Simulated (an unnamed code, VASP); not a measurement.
# One calculation of AlN, two programs

The input INCAR:

```
  PREC = Accurate
  ENCUT = 520
  EDIFF = 1E-6
  ISMEAR = 0
  SIGMA = 0.05
  LREAL = F
  LASPH = T
  NELM = 60
  ALGO = Normal
  ISIF = 2
  LWAVE = F
  LCHARG = F
  GGA = PE
  NBANDS = 26
```

The input KPOINTS:

```
Automatic mesh
0
Gamma
  8 6 4
```

The input POSCAR:

```
AlN
1.0
   -1.6567491617      2.8695737234      0.0000000000
    0.0000000000      0.0000000000      4.1874629526
    4.9702474850      2.8695737234      0.0000000000
Al N
4 4
Direct
    0.5241076926      0.7500000000      0.0986500133
    0.0000000000      0.7500000000      0.6666666667
    0.0000000000      0.2500000000      0.3333333333
    0.5000000000      0.2500000000      0.8333333333
    0.5000000000      0.2500000000      0.1666666667
    0.0000000000      0.2500000000      0.6666666667
    0.0000000000      0.7500000000      0.3333333333
    0.5000000000      0.7500000000      0.8333333333
```

Input for the unnamed code:

```yaml
crystal:
  lattice:
    - [-1.6567491617, 2.8695737234, 0.0]
    - [0.0, 0.0, 4.1874629526]
    - [4.970247485, 2.8695737234, 0.0]
  atoms:
    - { symbol: Al, position: [0.5241076926, 0.75, 0.0986500133] }
    - { symbol: Al, position: [0.0, 0.75, 0.6666666667] }
    - { symbol: Al, position: [0.0, 0.25, 0.3333333333] }
    - { symbol: Al, position: [0.5, 0.25, 0.8333333333] }
    - { symbol: "N", position: [0.5, 0.25, 0.1666666667] }
    - { symbol: "N", position: [0.0, 0.25, 0.6666666667] }
    - { symbol: "N", position: [0.0, 0.75, 0.3333333333] }
    - { symbol: "N", position: [0.5, 0.75, 0.8333333333] }
basis:
  ecutwfc: 420
kpoints:
  mp_grid: { grid: [8, 6, 4] }
hamiltonian:
  xc: pbe
  pseudopotentials: { kind: paw, paw: { folder: soft_1 } }
scf:
  occupations: { method: gaussian, width: 0.05 }
output:
  forces: true
  stress: true
  eigenvalues: true
```

Alike in both runs: task single point; functional PBE; k mesh 8 × 6 × 4; occupations gaussian, width 0.05 eV; no spin polarisation.

|  | VASP | unnamed code |
| --- | --- | --- |
| version | VASP 6.6.1 | unnamed code |
| potentials or method | VASP PAW PBE potentials, release 64 (Al, N) | scalar-relativistic, plane waves, PAW |
| plane-wave cutoff (eV) | 520 | 420 |
| valence electrons in the cell | 32 | 32 |

```csv
,VASP,unnamed code,unnamed code less VASP
gap on the k mesh at the Fermi level (eV),2.58,2.57,-0.008
least direct gap on the mesh (eV),2.58,2.57,-0.008
pressure (GPa),9.5,9.6,+0.12
"traceless stress, the component that is largest in VASP (GPa)",15.39,15.29,-0.099
rms of the force components (eV/Å),4.144,4.133,-0.0111
```

Atom by atom the forces differ by 0.013 eV/Å (rms over components). With one functional, cell and mesh, what is left measures potentials, basis and numerics.

Run times:

|  | unnamed code | VASP |
| --- | --- | --- |
| wall time | 12 s | not given |
| run on | 2 threads | 1 core |
| processor | Arm Neoverse N1 | Intel Xeon Platinum 8124M (Skylake/Cascade Lake) |
| launch command | `dft run input.yaml --threads 2 --pin off --max-ram 4096MiB --backend cpu --events-out ev --progress --plain --runs-dir out` | `mpirun -np 1 vasp_std > vasp.out` |

Each run was timed once on a shared host, so it is rough. A time includes anything else that the run computed. The unnamed code was a development build. These times show the scale of the cost.
